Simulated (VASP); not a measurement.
# LuH3 in VASP: further runs

LuH3 is run at these levels: PBEsol; tasks: single point.

Program: VASP 6.6.1. These are calculated values, not measurements. Logs are shortened: lines on timing, memory, paths and dates and some standing lists are left out, and cuts for length are marked.

### 1 The cell of the first run

The structure is tetragonal, space group I4/mmm (No. 139). The conventional cell has a = 3.348 Å, b = 3.348 Å, c = 5.564 Å, α = 90.00°, β = 90.00°, γ = 90.00°. Within 2.9 Å of Lu (site symmetry 4/mmm) lie 14 H at 2.18 to 2.78 Å. H (site symmetry -4m2) has 4 Lu at 2.18 Å and 10 H at 2.18 to 2.78 Å within 2.9 Å. H (site symmetry 4/mmm) has 8 H at 2.18 Å and 6 Lu at 2.37 to 2.78 Å within 2.9 Å.

### 2 Single point, PBEsol

Input file INCAR:

```
ALGO     = Normal         # electronic algorithm
EDIFF    = 1E-6           # SCF threshold, eV
ENCUT    = 520            # plane-wave cutoff, eV
GGA      = PS             # functional
ISIF     = 2              # what is computed and relaxed
ISMEAR   = -1             # smearing method
LASPH    = T              # aspherical terms in the spheres
LCHARG   = F              # write CHGCAR
LREAL    = F              # projectors in reciprocal space
LWAVE    = F              # write WAVECAR
NBANDS   = 22             # bands
NELM     = 60             # most SCF steps
PREC     = Accurate       # precision mode
SIGMA    = 0.15           # smearing width, eV
```

Input file KPOINTS:

```
k-points
0
Gamma
  11 11 11
```

Input file POSCAR:

```
LuH3
1.0
   -1.6740810000      1.6740810000      2.7822020000
    1.6740810000     -1.6740810000      2.7822020000
    1.6740810000      1.6740810000     -2.7822020000
Lu H
1 3
Direct
    0.0000000000      0.0000000000      0.0000000000
    0.7500000000      0.2500000000      0.5000000000
    0.2500000000      0.7500000000      0.5000000000
    0.5000000000      0.5000000000      0.0000000000
```

Potentials or basis: VASP PAW PBE potentials, release 64 (Lu, H).

Run with:

```sh
> cat potpaw_PBE.64/Lu/POTCAR potpaw_PBE.64/H/POTCAR > POTCAR
> mpirun -np 1 vasp_std > vasp.out
```

OUTCAR:

```text
EDIFF = 1E-6
   ENCUT = 520
   GGA = PS
   ISIF = 2
   ISMEAR = -1
   LASPH = T
   LREAL = F
   NELM = 60
   PREC = Accurate

 ion  position               nearest neighbor table
   1  0.000  0.000  0.000-   2 2.18   3 2.18   2 2.18   3 2.18   2 2.18   3 2.18   2 2.18   3 2.18

   2  0.750  0.250  0.500-   1 2.18   1 2.18   1 2.18   1 2.18
   3  0.250  0.750  0.500-   1 2.18   1 2.18   1 2.18   1 2.18
   4  0.500  0.500  0.000-

  LATTYP: Found a body centered tetragonal cell.
 ALAT       =     3.3481620000
 C/A-ratio  =     1.6619279473

  Lattice vectors:

 A1 = (  -1.6740810000,   1.6740810000,   2.7822020000)
 A2 = (   1.6740810000,  -1.6740810000,   2.7822020000)
 A3 = (   1.6740810000,   1.6740810000,  -2.7822020000)

Analysis of symmetry for initial positions (statically):
=====================================================================
 Subroutine PRICEL returns:
 Original cell was already a primitive cell.

 Routine SETGRP: Setting up the symmetry group for a
 body centered tetragonal supercell.

 Subroutine GETGRP returns: Found 16 space group operations
 (whereof 16 operations were pure point group operations)
 out of a pool of 16 trial point group operations.

The static configuration has the point symmetry D_4h.

Analysis of symmetry for dynamics (positions and initial velocities):
=====================================================================
 Subroutine PRICEL returns:
 Original cell was already a primitive cell.

 Routine SETGRP: Setting up the symmetry group for a
 body centered tetragonal supercell.

 Subroutine GETGRP returns: Found 16 space group operations
 (whereof 16 operations were pure point group operations)
 out of a pool of 16 trial point group operations.

The dynamic configuration has the point symmetry D_4h.

 Subroutine INISYM returns: Found 16 space group operations
 (whereof 16 operations are pure point group operations),
 and found     1 'primitive' translations

----------------------------------------------------------------------------------------

                                     Primitive cell

  volume of cell :      31.1890

  direct lattice vectors                    reciprocal lattice vectors
    -1.674081000  1.674081000  2.782202000     0.000000000  0.298671331  0.179713766
     1.674081000 -1.674081000  2.782202000     0.298671331  0.000000000  0.179713766
     1.674081000  1.674081000 -2.782202000     0.298671331  0.298671331  0.000000000

  length of vectors
     3.653182497  3.653182497  3.653182497     0.348570799  0.348570799  0.422385047

  position of ions in fractional coordinates (direct lattice)
     0.000000000  0.000000000  0.000000000
     0.750000000  0.250000000  0.500000000
     0.250000000  0.750000000  0.500000000
     0.500000000  0.500000000  0.000000000

  ion indices of the primitive-cell ions
   primitive index   ion index
                 1           1
                 2           2
                 3           3
                 4           4

----------------------------------------------------------------------------------------

 KPOINTS: k-points

Automatic generation of k-mesh.
 Grid dimensions read from file:
 generate k-points for:   11   11   11

 Generating k-lattice:

  Cartesian coordinates                     Fractional coordinates (reciprocal lattice)
     0.000000000  0.027151939  0.016337615     0.090909091  0.000000000 -0.000000000
     0.027151939  0.000000000  0.016337615     0.000000000  0.090909091 -0.000000000
     0.027151939  0.027151939  0.000000000     0.000000000  0.000000000  0.090909091

  Length of vectors
     0.031688254  0.031688254  0.038398641

  Shift w.r.t. Gamma in fractional coordinates (k-lattice)
     0.000000000  0.000000000  0.000000000

 Subroutine IBZKPT returns following result:
 ===========================================

 Found    126 irreducible k-points:

 Following reciprocal coordinates:
            Coordinates               Weight
  0.000000  0.000000  0.000000      1.000000
  0.090909 -0.000000  0.000000      8.000000
  0.181818 -0.000000  0.000000      8.000000
  0.272727  0.000000  0.000000      8.000000
  0.363636 -0.000000  0.000000      8.000000
  0.454545  0.000000  0.000000      8.000000
[... 16 lines left out ...]
 -0.272727  0.181818 -0.000000     16.000000
 -0.181818  0.181818  0.000000      4.000000
 [... further k-points ...]
   k-points           NKPTS =    126   k-points in BZ     NKDIM =    126   number of bands    NBANDS=     22
   number of dos      NEDOS =    301   number of ions     NIONS =      4
   total plane-waves  NPLWV =  21952
   dimension x,y,z NGX =    28 NGY =   28 NGZ =   28
   dimension x,y,z NGXF=    56 NGYF=   56 NGZF=   56
   ions per type =               1   3
   NGX,Y,Z   is equivalent  to a cutoff of  12.74, 12.74, 12.74 a.u.
   NGXF,Y,Z  is equivalent  to a cutoff of  25.48, 25.48, 25.48 a.u.
 SYSTEM =  unknown system
   PREC   = accura    normal or accurate (medium, high low for compatibility)
   ISTART =      0    job   : 0-new  1-cont  2-samecut
   ICHARG =      2    charge: 1-file 2-atom 10-const
   ISPIN  =      1    spin polarized calculation?
   LNONCOLLINEAR =      F non collinear calculations
   LSORBIT =      F    spin-orbit coupling
   LASPH  =      T    aspherical Exc in radial PAW
   ENCUT  =  520.0 eV  38.22 Ry    6.18 a.u.   6.79  6.79  6.79*2*pi/ulx,y,z
   NELM   =     60;   NELMIN=  2; NELMDL= -5     # of ELM steps
   EDIFF  = 0.1E-05   stopping-criterion for ELM
   LREAL  =      F    real-space projection
   EDIFFG = 0.1E-04   stopping-criterion for IOM
   NSW    =      0    number of steps for IOM
   IBRION =     -1    ionic relax: 0-MD 1-quasi-New 2-CG
   NFREE  =      0    steps in history (QN), initial steepest desc. (CG)
   ISIF   =      2    stress and relaxation
   ISYM   =      2    0-nonsym 1-usesym 2-fastsym
   POTIM  = 0.5000    time-step for ionic-motion
   TEBEG  =    0.0;   TEEND  =   0.0 temperature during run
   PSTRESS=    0.0 pullay stress
   NELECT =      28.0000    total number of electrons
   NUPDOWN=      -1.0000    fix difference up-down
   EMIN   =  10.00;   EMAX   =-10.00  energy-range for DOS
   EFERMI =   0.00;   METHOD = LEGACY
   ISMEAR =    -1;   SIGMA  =   0.15  broadening in eV -4-tet -1-fermi 0-gaus
   EFERMI_NEDOS =   21; number of points for ismear=-14 and -15
   IALGO  =     38    algorithm
   IMIX   =      4    mixing-type and parameters
     AMIX     =   0.40;   BMIX     =  1.00
     AMIX_MAG =   1.60;   BMIX_MAG =  1.00
  volume/ion in A,a.u.               =       7.80        52.62
  Fermi-wavevector in a.u.,A,eV,Ry     =   1.579284  2.984415 33.934819  2.494139
  Thomas-Fermi vector in A             =   2.679687
   LORBIT       =      0    0 simple, 1 ext, 2 COOP (PROOUT), +10 PAW based schemes
   GGA     = PS    functional components
   LHFCALC =     F    Hartree Fock is set to
   AEXX    =    0.0000 exact exchange contribution
   IVDW    =     0    specifies the selected vdW correction
   LEPSILON=     F    determine dielectric tensor
   LRPA    =     F    only Hartree local field effects (RPA)
 non-spin polarized calculation
  energy-cutoff  :      520.00
  volume of cell :       31.19
 maximum number of plane-waves:       862
   NGX = 13   NGY = 13   NGZ = 13

 number of electron      27.9999997 magnetization

 Free energy of the ion-electron system (eV)
  ---------------------------------------------------
  ext. energy  EPLUGINS =         0.00000000
  ---------------------------------------------------
  free energy    TOTEN  =       -17.05568830 eV

  energy without entropy =      -17.04043449  energy(sigma->0) =      -17.04806140

 E-fermi :   3.5202     XC(G=0): -11.7930

 val. band max:        3.4522615750   @ k =   0.4545   0.0000   0.0000
 cond. band min:       3.5297892354   @ k =  -0.0909   0.0909   0.0000
 fundamental gap:      0.0775276605
 Fermi energy:         3.5202141094

 k-point     1 :       0.0000    0.0000    0.0000
  band No.  band energies     occupation
      1     -53.0708      2.00000
      2     -23.6302      2.00000
      3     -23.5447      2.00000
      4     -23.5446      2.00000
      5      -7.4148      2.00000
      6      -2.1168      2.00000
[... 14 lines left out ...]
     21      14.8899      0.00000
     22      14.8899      0.00000

 k-point     2 :       0.0909   -0.0000    0.0000
  band No.  band energies     occupation
      1     -53.0687      2.00000
      2     -23.6457      2.00000
      3     -23.5815      2.00000
      4     -23.5455      2.00000
      5      -7.2089      2.00000
      6      -2.1178      2.00000
[... 14 lines left out ...]
     21      15.3970      0.00000
     22      15.4726      0.00000

 k-point     3 :       0.1818   -0.0000    0.0000
  band No.  band energies     occupation
      1     -53.0630      2.00000
      2     -23.7298      2.00000
      3     -23.6354      2.00000
      4     -23.5477      2.00000
      5      -6.6246      2.00000
      6      -2.1214      2.00000
[... 14 lines left out ...]
     21      14.9054      0.00000
     22      16.8825      0.00000

 k-point     4 :       0.2727    0.0000    0.0000
  band No.  band energies     occupation
      1     -53.0555      2.00000
      2     -23.8729      2.00000
      3     -23.6679      2.00000
      4     -23.5506      2.00000
      5      -5.7573      2.00000
      6      -2.1321      2.00000
[... 14 lines left out ...]
     21      16.0777      0.00000
     22      17.7511      0.00000

 k-point     5 :       0.3636   -0.0000    0.0000
  band No.  band energies     occupation
      1     -53.0486      2.00000
      2     -24.0039      2.00000
      3     -23.6934      2.00000
      4     -23.5532      2.00000
      5      -4.7604      2.00000
      6      -2.1930      2.00000
[... 14 lines left out ...]
     21      15.7815      0.00000
     22      16.3254      0.00000

 k-point     6 :       0.4545    0.0000    0.0000
  band No.  band energies     occupation
      1     -53.0445      2.00000
      2     -24.0802      2.00000
      3     -23.7081      2.00000
      4     -23.5548      2.00000
      5      -3.8820      2.00000
      6      -2.5001      2.00000
[... 14 lines left out ...]
     21      14.1089      0.00000
     22      15.2230      0.00000

 k-point     7 :       0.0909    0.0909    0.0000
  band No.  band energies     occupation
      1     -53.0659      2.00000
      2     -23.6839      2.00000
      3     -23.5847      2.00000
      4     -23.5777      2.00000
      5      -6.9037      2.00000
      6      -2.1152      2.00000
[... 324 lines left out ...]
      6      -2.5947      2.00000
[... 14 lines left out ...]
     21      13.5922      0.00000
     22      17.1430      0.00000

 k-point    21 :      -0.4545    0.1818    0.0000
  band No.  band energies     occupation
      1     -53.0404      2.00000
      2     -24.0252      2.00000
      3     -23.7191      2.00000
      4     -23.6673      2.00000
      5      -3.7401      2.00000
      6      -2.3444      2.00000
[... 14 lines left out ...]
     21      13.2743      0.00000
     22      16.7604      0.00000

 k-point    22 :      -0.3636    0.1818   -0.0000
  band No.  band energies     occupation
      1     -53.0451      2.00000
      2     -23.9452      2.00000
      3     -23.6976      2.00000
      4     -23.6588      2.00000
      5      -4.6947      2.00000
      6      -2.2000      2.00000
[... 14 lines left out ...]
     21      14.2174      0.00000
     22      16.6182      0.00000

 k-point    23 :      -0.2727    0.1818   -0.0000
  band No.  band energies     occupation
      1     -53.0518      2.00000
      2     -23.8249      2.00000
      3     -23.6749      2.00000
      4     -23.6522      2.00000
      5      -5.5870      2.00000
      6      -2.1611      2.00000
[... 14 lines left out ...]
     21      14.8877      0.00000
     22      16.0823      0.00000

 k-point    24 :      -0.1818    0.1818    0.0000
  band No.  band energies     occupation
      1     -53.0582      2.00000
      2     -23.7143      2.00000
      3     -23.6580      2.00000
      4     -23.6363      2.00000
      5      -6.2668      2.00000
      6      -2.1418      2.00000
[... 14 lines left out ...]
     21      15.4709      0.00000
     22      16.3551      0.00000

 [... further k-points ...]

------------------------ aborting loop because EDIFF is reached ----------------------------------------

  FORCE on cell =-STRESS in cart. coord.  units (eV):
  Direction    XX          YY          ZZ          XY          YZ          ZX
  --------------------------------------------------------------------------------------
  -------------------------------------------------------------------------------------
  Total       -0.4394769     -0.4394769     -0.6081438      0.0000000      0.0000000      0.0000000
  in kB      -22.5758969    -22.5758969    -31.2403085      0.0000000      0.0000000      0.0000000
  external PRESSURE =     -25.4640341 kB  Pullay stress =       0.0000000 kB

 VOLUME and BASIS-vectors are now :
 -----------------------------------------------------------------------------
  energy-cutoff  :      520.00
  volume of cell :       31.19
      direct lattice vectors                 reciprocal lattice vectors
    -1.674081000  1.674081000  2.782202000     0.000000000  0.298671331  0.179713766
     1.674081000 -1.674081000  2.782202000     0.298671331  0.000000000  0.179713766
     1.674081000  1.674081000 -2.782202000     0.298671331  0.298671331  0.000000000

 POSITION                                       TOTAL-FORCE (eV/Angst)
 -----------------------------------------------------------------------------------
      0.00000      0.00000      0.00000         0.000000     -0.000000      0.000000
      0.00000      1.67408      1.39110        -0.000000      0.000000     -0.000000
      1.67408      0.00000      1.39110        -0.000000     -0.000000      0.000000
      0.00000      0.00000      2.78220         0.000000     -0.000000      0.000000
 -----------------------------------------------------------------------------------
    total drift:                               -0.000000     -0.000000     -0.000000

  FREE ENERGIE OF THE ION-ELECTRON SYSTEM (eV)
  ---------------------------------------------------
  free  energy   TOTEN  =       -17.0556882982 eV

  energy  without entropy=      -17.0404344937  energy(sigma->0) =      -17.04806140
```

Wall time 1.9 min (1 thread of Intel Xeon Platinum 8375C at 2.90GHz (Ice Lake), shared host); peak memory 0.23 GiB.

What came out:

```yaml
Free_energy: -17.0557 eV
Pressure: -2.5 GPa
Band_gap_on_the_k_mesh: zero (band 14 reaches 3.55 eV, above the bottom of band 15 at 3.45 eV)
```

Levels at points of the mesh, in eV from the Fermi level:
```
           k point  band 12  band 13  band 14  band 15  band 16  band 17
(0.00, 0.00, 0.00)    -5.28    -0.60    -0.11     0.14     1.38     1.38
```

Caveat: the PAW data sets were made with another functional, which shifts forces and pressure a little; spin-orbit coupling is left out, which moves the levels of the heavy elements.

### 3 Single point, PBEsol

Input file INCAR:

```
SYSTEM = LuH3
PREC     = Accurate       ! precision mode
ENCUT    = 520            ! plane-wave cutoff, eV
EDIFF    = 1E-7           ! SCF threshold, eV
ISMEAR   = -1             ! smearing method
SIGMA    = 0.15           ! smearing width, eV
LREAL    = .FALSE.        ! projectors in reciprocal space
LASPH    = .TRUE.         ! aspherical terms in the spheres
NELM     = 60             ! most SCF steps
ALGO     = Normal         ! electronic algorithm
ISIF     = 2              ! what is computed and relaxed
LWAVE    = .FALSE.        ! write WAVECAR
LCHARG   = .FALSE.        ! write CHGCAR
GGA      = PS             ! functional
NBANDS   = 22             ! bands
```

Input file KPOINTS:

```
Automatic mesh
0
G
  11 11 11
  0 0 0
```

POSCAR, as its differences from that of step 2:

```diff
@@ -9,3 +9,3 @@
     0.0000000000      0.0000000000      0.0000000000
-    0.7500000000      0.2500000000      0.5000000000
+    0.7500000000      0.2350664335      0.4850664335
     0.2500000000      0.7500000000      0.5000000000
```

Potentials or basis: VASP PAW PBE potentials, release 64 (Lu, H).

Run with:

```sh
> cat potpaw_PBE.64/Lu/POTCAR potpaw_PBE.64/H/POTCAR > POTCAR
> mpirun -np 1 vasp_std > vasp.out
```

Run time: 6 min. Hardware: 1 thread of Intel Xeon Platinum 8375C at 2.90GHz (Ice Lake), shared host; peak memory 0.37 GiB.

It converged, with:

- Free energy: -17.0507 eV
- Pressure: -2.5 GPa
- Largest force: 0.199 eV/Å
- Band gap on the k mesh: zero (band 14 reaches 3.55 eV, above the bottom of band 15 at 3.45 eV)

Forces on the atoms (eV/Å):
```
Lu  -0.107  0.000  0.012
H    0.199  0.000 -0.011
H   -0.030  0.000  0.001
H   -0.062  0.000 -0.001
```

Stress tensor (GPa, compression positive):
```
-2.18  0.00 -0.27
 0.00 -2.28  0.00
-0.27  0.00 -3.06
```

Levels at points of the mesh, in eV from the Fermi level:
| k point | band 10 | band 11 | band 12 | band 13 | band 14 | band 15 | band 16 | band 17 | band 18 | band 19 |
| --- | --- | --- | --- | --- | --- | --- | --- | --- | --- | --- |
| (0.00, 0.00, 0.00) | -5.29 | -5.28 | -5.28 | -0.61 | -0.11 | 0.14 | 1.38 | 1.40 | 4.68 | 4.94 |

Caveat: the PAW data sets were made with another functional, which shifts forces and pressure a little; spin-orbit coupling is left out, which moves the levels of the heavy elements.

### 4 Single point, PBEsol

Input file INCAR:

```
  ALGO = Normal
  EDIFF = 1E-6
  ENCUT = 520
  GGA = PS
  ISIF = 2
  ISMEAR = -1
  LASPH = True
  LCHARG = False
  LREAL = False
  LWAVE = False
  NBANDS = 22
  NELM = 100
  PREC = Accurate
  SIGMA = 0.15
```

Input file KPOINTS:

```
k-points
0
Gamma
  11 11 11
```

POSCAR, as its differences from that of step 3:

```diff
@@ -9,3 +9,3 @@
     0.0000000000      0.0000000000      0.0000000000
-    0.7500000000      0.2350664335      0.4850664335
+    0.7500000000      0.2425332167      0.4925332167
     0.2500000000      0.7500000000      0.5000000000
```

Run with:

```sh
> cat potpaw_PBE.64/Lu/POTCAR potpaw_PBE.64/H/POTCAR > POTCAR
> mpirun -np 1 vasp_std > vasp.out
```

Run time: 5.7 min. Hardware: 1 thread of Intel Xeon Platinum 8375C at 2.90GHz (Ice Lake), shared host; peak memory 0.37 GiB.

The run converged. Its results:

```yaml
Free_energy: -17.0544 eV
Pressure: -2.5 GPa
Largest_force: 0.099 eV/Å
Band_gap_on_the_k_mesh: zero (band 14 reaches 3.55 eV, above the bottom of band 15 at 3.45 eV)
```

Forces on the atoms (eV/Å):
```
Lu  -0.053  0.000  0.003
H    0.099  0.000 -0.003
H   -0.015  0.000  0.000
H   -0.031  0.000  0.000
```

Stress tensor (GPa, compression positive):
```
-2.23  0.00 -0.13
 0.00 -2.26  0.00
-0.13  0.00 -3.10
```

Levels at points of the mesh, in eV from the Fermi level:
```csv
k point,band 10,band 11,band 12,band 13,band 14,band 15,band 16,band 17,band 18,band 19
"(0.00, 0.00, 0.00)",-5.29,-5.28,-5.28,-0.60,-0.11,0.14,1.38,1.39,4.68,4.93
```

Caveat: the PAW data sets were made with another functional, which shifts forces and pressure a little; spin-orbit coupling is left out, which moves the levels of the heavy elements.

[end of part 1 of 2]
